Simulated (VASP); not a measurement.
# Mg (P6_3/mmc) in VASP: a series of runs, part 2 of 2

VASP 6.6.1. The steps go on from the part before.

## 6. Relaxation of cell and atoms, PBE

This run uses another cell than the first one, of 23.24 Å³/atom.

Input file INCAR:

```
ALGO     = Normal         # electronic algorithm
EDIFF    = 1E-6           # SCF threshold, eV
EDIFFG   = -0.002         # ionic threshold
ENCUT    = 600            # plane-wave cutoff, eV
GGA      = PE             # functional
IBRION   = 2              # ionic algorithm
ISIF     = 3              # what is computed and relaxed
ISMEAR   = 0              # smearing method
LASPH    = True           # aspherical terms in the spheres
LCHARG   = False          # write CHGCAR
LREAL    = False          # projectors in reciprocal space
LWAVE    = False          # write WAVECAR
NELM     = 100            # most SCF steps
NSW      = 100            # ionic steps
PREC     = Accurate       # precision mode
SIGMA    = 0.1            # smearing width, eV
```

Input file KPOINTS:

```
k-points
0
Gamma
  12 12 8
```

Input file POSCAR:

```
Mg
1.0
    3.2093000000      0.0000000000      0.0000000000
   -1.6046500000      2.7793353300      0.0000000000
    0.0000000000      0.0000000000      5.2103000000
Mg
2
Direct
    0.3333333300      0.6666666700      0.2500000000
    0.6666666700      0.3333333300      0.7500000000
```

Potentials or basis: VASP PAW PBE potentials, release 64 (Mg).

Command:

```
cat potpaw_PBE.64/Mg/POTCAR > POTCAR
mpirun -np 1 vasp_std > vasp.out
```

OUTCAR:

```text
EDIFF = 1E-6
   EDIFFG = -0.002
   ENCUT = 600
   GGA = PE
   IBRION = 2
   ISIF = 3
   ISMEAR = 0
   LASPH = True
   LREAL = False
   NELM = 100
   NSW = 100
   PREC = Accurate

 ion  position               nearest neighbor table
   1  0.333  0.667  0.250-   2 3.20   2 3.20   2 3.20   2 3.20   2 3.20   2 3.20
   2  0.667  0.333  0.750-   1 3.20   1 3.20   1 3.20   1 3.20   1 3.20   1 3.20

  LATTYP: Found a hexagonal cell.
 ALAT       =     3.2093000000
 C/A-ratio  =     1.6235004518

  Lattice vectors:

 A1 = (   3.2093000000,   0.0000000000,   0.0000000000)
 A2 = (  -1.6046500000,   2.7793353300,   0.0000000000)
 A3 = (   0.0000000000,   0.0000000000,   5.2103000000)

Analysis of symmetry for initial positions (statically):
=====================================================================
[... 361 lines left out ...]
  ---------------------------------------------------
  free energy    TOTEN  =        -3.01363242 eV

  energy without entropy =       -3.00961266  energy(sigma->0) =       -3.01162254

 E-fermi :   2.5889     XC(G=0):  -8.5055

 val. band max:        2.5717731061   @ k =   0.4167   0.1667   0.5000
 cond. band min:       2.6057350948   @ k =   0.3333   0.3333   0.3750
 fundamental gap:      0.0339619886
 Fermi energy:         2.5889327730

 k-point     1 :       0.0000    0.0000    0.0000
  band No.  band energies     occupation
      1      -4.2940      2.00000
      2       1.0619      2.00000
      3       1.5864      2.00000
      4      13.4325      0.00000
      5      13.4325      0.00000
      6      13.5121      0.00000
[... 199 lines left out ...]
 k-point    24 :       0.3333    0.0000    0.1250
  band No.  band energies     occupation
      1      -2.0613      2.00000
      2       2.0228      2.00000
      3       3.9954      0.00000
      4       5.0996      0.00000
      5       8.0563      0.00000
      6       9.9092      0.00000

 [... further k-points ...]
[... 5 lines left out ...]
  --------------------------------------------------------------------------------------
  -------------------------------------------------------------------------------------
  Total        0.0002328      0.0002328      0.0004942      0.0000000     -0.0000000      0.0000000
  in kB        0.0081612      0.0081612      0.0173255      0.0000000     -0.0000000      0.0000000
  external PRESSURE =       0.0112160 kB  Pullay stress =       0.0000000 kB
[... 17 lines left out ...]
  FREE ENERGIE OF THE ION-ELECTRON SYSTEM (eV)
  ---------------------------------------------------
  free  energy   TOTEN  =        -3.0136324183 eV

  energy  without entropy=       -3.0096126555  energy(sigma->0) =       -3.01162254

 reached required accuracy - stopping structural energy minimisation
```

OSZICAR:

```text
N       E                     dE             d eps       ncg     rms          rms(c)
DAV:   1     0.314831424648E+00    0.31483E+00   -0.13968E+03  1140   0.528E+02
[... 30 lines left out ...]
DAV:   2    -0.301363102117E+01    0.15387E-05   -0.52817E-06  1266   0.178E-02    0.752E-03
DAV:   3    -0.301362954735E+01    0.14738E-05   -0.13724E-06  1032   0.618E-03    0.189E-04
DAV:   4    -0.301362954939E+01   -0.20357E-08   -0.33221E-08   684   0.143E-03
   5 F= -.30136295E+01 E0= -.30116227E+01  d E =-.407507E-03
       N       E                     dE             d eps       ncg     rms          rms(c)
DAV:   1    -0.301363254359E+01   -0.29962E-05   -0.19362E-05  1530   0.277E-02    0.145E-03
DAV:   2    -0.301363241834E+01    0.12525E-06   -0.65088E-08   738   0.190E-03
   6 F= -.30136324E+01 E0= -.30116225E+01  d E =-.286895E-05
```

CONTCAR:

```text
Mg
   1.00000000000000
     3.2106881588742913    0.0000000000000000   -0.0000000000000000
    -1.6053440794371456    2.7805375108516079    0.0000000000000000
     0.0000000000000000    0.0000000000000000    5.1189203717054363
  Mg
     2
Direct
     0.3333333300000021    0.6666666699999979    0.2500000000000000
     0.6666666699999979    0.3333333300000021    0.7500000000000000

  0.00000000E+00  0.00000000E+00  0.00000000E+00
  0.00000000E+00  0.00000000E+00  0.00000000E+00
```

Run time: 2.4 min. Hardware: 1 thread of Intel Xeon 8481C, shared host; peak memory 0.2 GiB.

Results:

| Quantity | Value |
| --- | --- |
| Free energy | -3.0136 eV |
| Relaxed volume | 22.85 Å³/atom |
| Relaxed cell | a = 3.211 Å, b = 3.211 Å, c = 5.119 Å, α = 90.00°, β = 90.00°, γ = 120.00° |
| Space group after relaxing (to 0.1 Å) | P6_3/mmc (No. 194) |
| Energy gained by relaxing | 1.6 meV/atom |
| Ionic steps | 6 |
| Pressure after relaxing | 0.0 GPa |
| Band gap on the k mesh | zero (bands 2 and 3 overlap by 2.02 eV) |

The path:
```
step  energy change (eV)  largest force (eV/Å)  pressure (GPa)  volume (Å³)
   1              0.0000                0.0000           -0.61        46.47
   2             -0.0024                0.0000           -0.16        45.88
   3             -0.0029                0.0000            0.14        45.52
   4             -0.0032                0.0000            0.08        45.60
   5             -0.0033                0.0000            0.03        45.67
   6             -0.0033                0.0000            0.00        45.70
```

Final structure:
```cif
data_structure
_symmetry_space_group_name_H-M 'P 1'
_symmetry_Int_Tables_number 1
_cell_length_a 3.2107
_cell_length_b 3.2107
_cell_length_c 5.1189
_cell_angle_alpha 90.000
_cell_angle_beta 90.000
_cell_angle_gamma 120.000
_cell_volume 45.70
loop_
_atom_site_label
_atom_site_type_symbol
_atom_site_fract_x
_atom_site_fract_y
_atom_site_fract_z
_atom_site_occupancy
Mg1 Mg 0.33333 0.66667 0.25000 1
Mg2 Mg 0.66667 0.33333 0.75000 1
```

## 7. Summary

```csv
task,cell,k mesh,cutoff (eV),smearing,gap on the mesh (eV),pressure (GPa),relaxed volume (Å³/atom)
single point,"a = 3.209, b = 3.209, c = 5.153 Å, angles 90.0, 90.0, 120.0°, 2 atoms",12 × 12 × 8,520,fermi-dirac 0.15 eV,none,-0.1,-
single point,"a = 3.209, b = 3.209, c = 5.210 Å, angles 90.0, 90.0, 120.0°, 2 atoms",6 × 6 × 4,520,gaussian 0.1 eV,none,-0.5,-
single point,"a = 3.214, b = 3.214, c = 5.124 Å, angles 90.0, 90.0, 120.0°, 2 atoms",12 × 12 × 8,520,gaussian 0.1 eV,none,-0.1,-
relaxation of cell and atoms,"relaxed from a = 3.214, b = 3.214, c = 5.124 Å, angles 90.0, 90.0, 120.0°, 2 atoms",12 × 12 × 8,600,fermi-dirac 0.15 eV,none,0.0,22.91
relaxation of cell and atoms,"relaxed from a = 3.209, b = 3.209, c = 5.210 Å, angles 90.0, 90.0, 120.0°, 2 atoms",12 × 12 × 8,600,gaussian 0.1 eV,none,0.0,22.85
```

Alike in all rows: level PBE; potentials or basis VASP PAW PBE potentials, release 64 (Mg); no spin polarisation.

Caveats: some runs use coarse meshes.

Absolute energies hang on the potentials; compare differences alone.

The gap in the log of VASP goes by the Fermi energy; the results here count the filled bands.